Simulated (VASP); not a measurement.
# AlNi (Cmmm) in VASP: settings compared

AlNi is run at these levels: PBEsol, PBEsol+D3(BJ); tasks: relaxation of cell and atoms.

All numbers are computed with VASP 6.6.1; they aren't measurements. Logs are shortened: lines on timing, memory, paths and dates and some standing lists are left out, and cuts for length are marked.

## (1) The cell of the first run

The structure is orthorhombic, space group Cmmm (No. 65). The conventional cell has a = 3.877 Å, b = 3.906 Å, c = 3.099 Å, α = 90.00°, β = 90.00°, γ = 90.00°. Ni (site symmetry mmm) has 8 Al at 2.48 to 2.49 Å and 6 Ni at 2.75 to 3.10 Å within 3.3 Å. Within 3.3 Å of Al (site symmetry mmm) lie 8 Ni at 2.48 to 2.49 Å and 6 Al at 2.75 to 3.10 Å.

## (2) Relaxation of cell and atoms, PBEsol, collinear spin, ferromagnetic start

The input, INCAR:

```
SYSTEM = AlNi
PREC     = Accurate       ! precision mode
ENCUT    = 600            ! plane-wave cutoff, eV
EDIFF    = 1E-7           ! SCF threshold, eV
ISMEAR   = -1             ! smearing method
SIGMA    = 0.05           ! smearing width, eV
LREAL    = .FALSE.        ! projectors in reciprocal space
LASPH    = .TRUE.         ! aspherical terms in the spheres
NELM     = 150            ! most SCF steps
ALGO     = Normal         ! electronic algorithm
ISIF     = 3              ! what is computed and relaxed
LWAVE    = .FALSE.        ! write WAVECAR
LCHARG   = .FALSE.        ! write CHGCAR
ISPIN    = 2              ! spin polarisation
MAGMOM   = 1 0            ! initial moments
LORBIT   = 11             ! projections on sites
LMAXMIX  = 4              ! l up to which the mixer works
GGA      = PS             ! functional
IBRION   = 2              ! ionic algorithm
NSW      = 60             ! ionic steps
EDIFFG   = -0.01          ! ionic threshold
```

The input, KPOINTS:

```
Automatic mesh
0
G
  10 10 9
  0 0 0
```

The input, POSCAR:

```
AlNi
1.0
    1.9386940000     -1.9531901500      0.0000000000
    1.9386940000      1.9531901500      0.0000000000
    0.0000000000      0.0000000000      3.0994300413
Ni Al
1 1
Direct
    0.5000000000      0.5000000000      0.5000000000
    0.0000000000      0.0000000000      0.0000000000
```

Potentials or basis: VASP PAW PBE potentials, release 64 (Ni, Al).

On the command line:

```
cat potpaw_PBE.64/Ni/POTCAR potpaw_PBE.64/Al/POTCAR > POTCAR
mpirun -np 1 vasp_std > vasp.out
```

OUTCAR:

```text
SYSTEM = AlNi
   PREC = Accurate
   ENCUT = 600
   EDIFF = 1E-7
   ISMEAR = -1
   LREAL = .FALSE.
   LASPH = .TRUE.
   NELM = 150
   ISIF = 3
   ISPIN = 2
   LORBIT = 11
   GGA = PS
   IBRION = 2
   NSW = 60
   EDIFFG = -0.01

 ion  position               nearest neighbor table
   1  0.500  0.500  0.500-   2 2.48   2 2.48   2 2.48   2 2.48   2 2.49   2 2.49   2 2.49   2 2.49

   2  0.000  0.000  0.000-   1 2.48   1 2.48   1 2.48   1 2.48   1 2.49   1 2.49   1 2.49   1 2.49

  LATTYP: Found a base centered orthorhombic cell.
 ALAT       =     3.8773880000
 B/A-ratio  =     1.0074772759
 C/A-ratio  =     0.7993603017

  Lattice vectors:

 A1 = (   1.9386940000,  -1.9531901500,   0.0000000000)
 A2 = (   1.9386940000,   1.9531901500,   0.0000000000)
 A3 = (   0.0000000000,   0.0000000000,   3.0994300413)

Analysis of symmetry for initial positions (statically):
=====================================================================
 Subroutine PRICEL returns:
 Original cell was already a primitive cell.

 Routine SETGRP: Setting up the symmetry group for a
 base centered orthorhombic supercell.

 Subroutine GETGRP returns: Found  8 space group operations
 (whereof  8 operations were pure point group operations)
 out of a pool of  8 trial point group operations.

The static configuration has the point symmetry D_2h.

Analysis of symmetry for dynamics (positions and initial velocities):
=====================================================================
 Subroutine PRICEL returns:
 Original cell was already a primitive cell.

 Routine SETGRP: Setting up the symmetry group for a
 base centered orthorhombic supercell.

 Subroutine GETGRP returns: Found  8 space group operations
 (whereof  8 operations were pure point group operations)
 out of a pool of  8 trial point group operations.

The dynamic configuration has the point symmetry D_2h.

Analysis of structural, dynamic, and magnetic symmetry:
=====================================================================
 Subroutine PRICEL returns:
 Original cell was already a primitive cell.

 Routine SETGRP: Setting up the symmetry group for a
 base centered orthorhombic supercell.

 Subroutine GETGRP returns: Found  8 space group operations
 (whereof  8 operations were pure point group operations)
 out of a pool of  8 trial point group operations.

The overall configuration has the point symmetry D_2h.

 Subroutine INISYM returns: Found  8 space group operations
 (whereof  8 operations are pure point group operations),
 and found     1 'primitive' translations

----------------------------------------------------------------------------------------

                                     Primitive cell

  volume of cell :      23.4728

  direct lattice vectors                    reciprocal lattice vectors
     1.938694000 -1.953190150  0.000000000     0.257905580 -0.255991461  0.000000000
     1.938694000  1.953190150  0.000000000     0.257905580  0.255991461  0.000000000
     0.000000000  0.000000000  3.099430041     0.000000000  0.000000000  0.322639965

  length of vectors
     2.751996764  2.751996764  3.099430041     0.363382603  0.363382603  0.322639965

  position of ions in fractional coordinates (direct lattice)
     0.500000000  0.500000000  0.500000000
     0.000000000  0.000000000  0.000000000

  ion indices of the primitive-cell ions
   primitive index   ion index
                 1           1
                 2           2

----------------------------------------------------------------------------------------

 KPOINTS: Automatic mesh

Automatic generation of k-mesh.
 Grid dimensions read from file:
 generate k-points for:   10   10    9

 Generating k-lattice:

  Cartesian coordinates                     Fractional coordinates (reciprocal lattice)
     0.025790558 -0.025599146  0.000000000     0.100000000  0.000000000  0.000000000
     0.025790558  0.025599146  0.000000000     0.000000000  0.100000000  0.000000000
     0.000000000  0.000000000  0.035848885     0.000000000  0.000000000  0.111111111

  Length of vectors
     0.036338260  0.036338260  0.035848885

  Shift w.r.t. Gamma in fractional coordinates (k-lattice)
     0.000000000  0.000000000  0.000000000

 Subroutine IBZKPT returns following result:
 ===========================================

 Found    155 irreducible k-points:

 Following reciprocal coordinates:
            Coordinates               Weight
  0.000000  0.000000  0.000000      1.000000
  0.100000  0.000000  0.000000      4.000000
  0.200000  0.000000  0.000000      4.000000
  0.300000  0.000000  0.000000      4.000000
  0.400000  0.000000  0.000000      4.000000
  0.500000  0.000000  0.000000      2.000000
[... 16 lines left out ...]
  0.300000  0.300000  0.000000      2.000000
  0.400000  0.300000  0.000000      4.000000
 [... further k-points ...]
   k-points           NKPTS =    155   k-points in BZ     NKDIM =    155   number of bands    NBANDS=     11
   number of dos      NEDOS =    301   number of ions     NIONS =      2
   total plane-waves  NPLWV =  16128
   dimension x,y,z NGX =    24 NGY =   24 NGZ =   28
   dimension x,y,z NGXF=    48 NGYF=   48 NGZF=   56
   ions per type =               1   1
   NGX,Y,Z   is equivalent  to a cutoff of  14.50, 14.50, 15.02 a.u.
   NGXF,Y,Z  is equivalent  to a cutoff of  29.00, 29.00, 30.04 a.u.
 SYSTEM =  AlNi
   PREC   = accura    normal or accurate (medium, high low for compatibility)
   ISTART =      0    job   : 0-new  1-cont  2-samecut
   ICHARG =      2    charge: 1-file 2-atom 10-const
   ISPIN  =      2    spin polarized calculation?
   LNONCOLLINEAR =      F non collinear calculations
   LSORBIT =      F    spin-orbit coupling
   LASPH  =      T    aspherical Exc in radial PAW
   ENCUT  =  600.0 eV  44.10 Ry    6.64 a.u.   5.50  5.50  6.19*2*pi/ulx,y,z
   NELM   =    150;   NELMIN=  2; NELMDL= -5     # of ELM steps
   EDIFF  = 0.1E-06   stopping-criterion for ELM
   LREAL  =      F    real-space projection
   EDIFFG = -.1E-01   stopping-criterion for IOM
   NSW    =     60    number of steps for IOM
   IBRION =      2    ionic relax: 0-MD 1-quasi-New 2-CG
   NFREE  =      1    steps in history (QN), initial steepest desc. (CG)
   ISIF   =      3    stress and relaxation
   ISYM   =      2    0-nonsym 1-usesym 2-fastsym
   POTIM  = 0.5000    time-step for ionic-motion
   TEBEG  =    0.0;   TEEND  =   0.0 temperature during run
   PSTRESS=    0.0 pullay stress
   NELECT =      13.0000    total number of electrons
   NUPDOWN=      -1.0000    fix difference up-down
   EMIN   =  10.00;   EMAX   =-10.00  energy-range for DOS
   EFERMI =   0.00;   METHOD = LEGACY
   ISMEAR =    -1;   SIGMA  =   0.05  broadening in eV -4-tet -1-fermi 0-gaus
   EFERMI_NEDOS =   21; number of points for ismear=-14 and -15
   IALGO  =     38    algorithm
   IMIX   =      4    mixing-type and parameters
     AMIX     =   0.40;   BMIX     =  1.00
     AMIX_MAG =   1.60;   BMIX_MAG =  1.00
  volume/ion in A,a.u.               =      11.74        79.20
  Fermi-wavevector in a.u.,A,eV,Ry     =   1.344417  2.540580 24.591955  1.807458
  Thomas-Fermi vector in A             =   2.472413
   LORBIT       =     11    0 simple, 1 ext, 2 COOP (PROOUT), +10 PAW based schemes
   GGA     = PS    functional components
   LHFCALC =     F    Hartree Fock is set to
   AEXX    =    0.0000 exact exchange contribution
   IVDW    =     0    specifies the selected vdW correction
   LEPSILON=     F    determine dielectric tensor
   LRPA    =     F    only Hartree local field effects (RPA)
 conjugate gradient relaxation of ions
 spin polarized calculation
  energy-cutoff  :      600.00
  volume of cell :       23.47
 maximum number of plane-waves:       805
 NGX is ok and might be reduce to    24

--------------------------------------- Ionic step        1  -------------------------------------------

 number of electron      13.0000001 magnetization       0.0001935

 number of electron      13.0000001 magnetization      -0.0001276

 Free energy of the ion-electron system (eV)
  ---------------------------------------------------
  ext. energy  EPLUGINS =         0.00000000
  ---------------------------------------------------
  free energy    TOTEN  =       -11.54592714 eV

  energy without entropy =      -11.53856025  energy(sigma->0) =      -11.54224369

------------------------ aborting loop because EDIFF is reached ----------------------------------------

  FORCE on cell =-STRESS in cart. coord.  units (eV):
  Direction    XX          YY          ZZ          XY          YZ          ZX
  --------------------------------------------------------------------------------------
  -------------------------------------------------------------------------------------
  Total        0.5666559      0.3223186     -0.6226411      0.0000000      0.0000000      0.0000000
  in kB       38.6780323     22.0003843    -42.4993952      0.0000000      0.0000000      0.0000000
  external PRESSURE =       6.0596738 kB  Pullay stress =       0.0000000 kB
[... 61 lines left out ...]
--------------------------------------- Ionic step        3  -------------------------------------------

 number of electron      12.9999997 magnetization      -0.0000028

 number of electron      12.9999997 magnetization       0.0000060

 E-fermi :   9.8987     XC(G=0): -12.1684

 val. band max:        9.8918508118   @ k =   0.5000   0.4000   0.3333
 cond. band min:       9.9030660952   @ k =   0.4000   0.2000   0.2222
 fundamental gap:      0.0112152834
 Fermi energy:         9.8986753210

 spin component 1

 k-point     1 :       0.0000    0.0000    0.0000
  band No.  band energies     occupation
      1      -1.2319      1.00000
      2       6.6489      1.00000
      3       6.6847      1.00000
      4       8.3206      1.00000
      5       8.3490      1.00000
      6       8.4347      1.00000
      7      14.5544      0.00000
      8      15.8090      0.00000
      9      15.8792      0.00000
     10      17.8419      0.00000
     11      18.2018      0.00000
[... 887 lines left out ...]
--------------------------------------- Ionic step        9  -------------------------------------------

 number of electron      13.0000008 magnetization       0.0000008

 number of electron      13.0000008 magnetization      -0.0000024

 Free energy of the ion-electron system (eV)
  ---------------------------------------------------
  ext. energy  EPLUGINS =         0.00000000
  ---------------------------------------------------
  free energy    TOTEN  =       -11.58943888 eV

  energy without entropy =      -11.58312956  energy(sigma->0) =      -11.58628422

 E-fermi :  10.1927     XC(G=0): -12.2597

 val. band max:       10.1872489494   @ k =   0.3000   0.3000   0.4444
 cond. band min:      10.1984540705   @ k =   0.5000   0.3000   0.4444
 fundamental gap:      0.0112051211
 Fermi energy:        10.1927178658

 spin component 1

 k-point     1 :       0.0000    0.0000    0.0000
  band No.  band energies     occupation
      1      -1.1202      1.00000
      2       6.8196      1.00000
      3       6.8246      1.00000
      4       8.5664      1.00000
      5       8.5672      1.00000
      6       8.5771      1.00000
      7      15.6595      0.00000
      8      15.7649      0.00000
      9      15.7667      0.00000
     10      18.3466      0.00000
     11      18.3732      0.00000
[... 691 lines left out ...]
  FREE ENERGIE OF THE ION-ELECTRON SYSTEM (eV)
  ---------------------------------------------------
  free  energy   TOTEN  =       -11.5894388772 eV

  energy  without entropy=      -11.5831295635  energy(sigma->0) =      -11.58628422

 reached required accuracy - stopping structural energy minimisation

 total charge

# of ion       s       p       d       tot
------------------------------------------
    1        0.489   0.536   8.487   9.512
    2        0.385   0.421   0.000   0.805
--------------------------------------------------
tot          0.873   0.957   8.487  10.317

 magnetization (x)

# of ion       s       p       d       tot
------------------------------------------
    1        0.000   0.000   0.000   0.000
    2       -0.000  -0.000   0.000  -0.000
--------------------------------------------------
tot          0.000   0.000   0.000   0.000
```

Wall time 3.6 min (1 thread of Intel Xeon Platinum 8488C (Sapphire Rapids), shared host); peak memory 0.25 GiB.

What came out:

```
Free energy                                           : -11.5894 eV
Relaxed volume                                        : 11.73 Å³/atom
Relaxed cell                                          : a = 2.860 Å, b = 2.860 Å, c = 2.868 Å, α = 90.00°, β = 90.00°, γ = 90.02°
Space group after relaxing (to 0.1 Å)                 : Pm-3m (No. 221)
Energy gained by relaxing                             : 21.8 meV/atom
Ionic steps                                           : 9
Pressure after relaxing                               : 0.0 GPa
Net moment                                            : 0.00 μB per cell
Valence electrons inside the program's atomic spheres : Ni 9.51; Al 0.81
```

The path:
```csv
step,energy change (eV),largest force (eV/Å),pressure (GPa),volume (Å³)
1,0.0000,0.0000,0.61,23.47
2,-0.0170,0.0000,-0.67,23.62
3,-0.0346,0.0000,-2.91,23.90
4,-0.0424,0.0000,0.99,23.33
5,-0.0424,0.0000,0.74,23.37
6,-0.0434,0.0000,0.33,23.41
7,-0.0435,0.0000,0.23,23.43
8,-0.0435,0.0000,-0.16,23.48
9,-0.0435,0.0000,0.00,23.46
```

Final structure:
```xyz
2
Lattice="2.0219 -2.0225 0.0000 2.0219 2.0225 0.0000 0.0000 0.0000 2.8682" Properties=species:S:1:pos:R:3 pbc="T T T"
Ni    2.0219    0.0000    1.4341
Al    0.0000    0.0000    0.0000
```

Caveat: the moments typed at the start vanished in this run; the PAW data sets were made with another functional, which shifts forces and pressure a little.

(Continued in part 2 of 2.)
